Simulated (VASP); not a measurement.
# ZrH: single point with r2SCAN

Crystal: ZrH.

```xyz
4
Lattice="2.9834 0.0000 0.0000 0.0000 2.9834 0.0000 0.0000 0.0000 4.9480" Properties=species:S:1:pos:R:3 pbc="T T T"
Zr    0.0000    1.4917    0.0000
Zr    1.4917    0.0000    2.4740
H     0.0000    0.0000    3.7110
H     0.0000    0.0000    1.2370
```

This cell differs from its parent crystal: strain -0.080 along x and y, +0.000 along z.

```
Program             : VASP 6.6.1
Task                : single point
Functional          : r2SCAN
Potentials or basis : VASP PAW PBE potentials, release 64 (Zr_sv, H)
Cutoff              : 550 eV
k mesh              : 14 × 14 × 10
Occupations         : gaussian, width 0.15 eV
Spin                : no spin polarisation
```

| Item | Value |
| --- | --- |
| Pressure | 27.1 GPa |
| Band gap on the k mesh | zero (bands 13 and 14 overlap by 1.09 eV) |

Stress tensor (GPa, compression positive):
```
28.74  0.00  0.00
 0.00 28.74  0.00
 0.00  0.00 23.95
```

Levels at points of the mesh, in eV from the Fermi level:
| k point | band 9 | band 10 | band 11 | band 12 | band 13 | band 14 | band 15 | band 16 | band 17 | band 18 |
| --- | --- | --- | --- | --- | --- | --- | --- | --- | --- | --- |
| (0.00, 0.00, 0.00) | -9.37 | -3.89 | -3.55 | -3.28 | -0.29 | 1.49 | 1.49 | 2.14 | 5.16 | 6.17 |
| (0.50, 0.00, 0.00) | -6.67 | -6.40 | -1.75 | -1.22 | -0.49 | -0.23 | 2.54 | 2.77 | 3.52 | 4.21 |
| (0.50, 0.50, 0.00) | -7.93 | -3.61 | -3.61 | -3.48 | -2.39 | 4.44 | 4.57 | 5.28 | 5.36 | 5.36 |
| (0.00, 0.00, 0.50) | -7.32 | -7.32 | -2.14 | -2.14 | -0.40 | -0.40 | 2.90 | 2.90 | 3.43 | 3.43 |
| (0.50, 0.00, 0.50) | -8.35 | -3.96 | -3.27 | -0.39 | 0.07 | 1.10 | 1.52 | 2.00 | 5.21 | 5.52 |
| (0.50, 0.50, 0.50) | -6.07 | -6.07 | -2.69 | -2.69 | -0.31 | -0.31 | 2.00 | 2.00 | 7.30 | 7.30 |

Wall time 15 min on 1 thread of Oxide Virtual Turin-like Processor (shared host), peak memory 0.28 GiB.

Caveat: the cell differs from its parent crystal (strain -0.080 along x and y, +0.000 along z); the cell stands under pressure; the PAW data sets were made with another functional, which shifts forces and pressure a little.
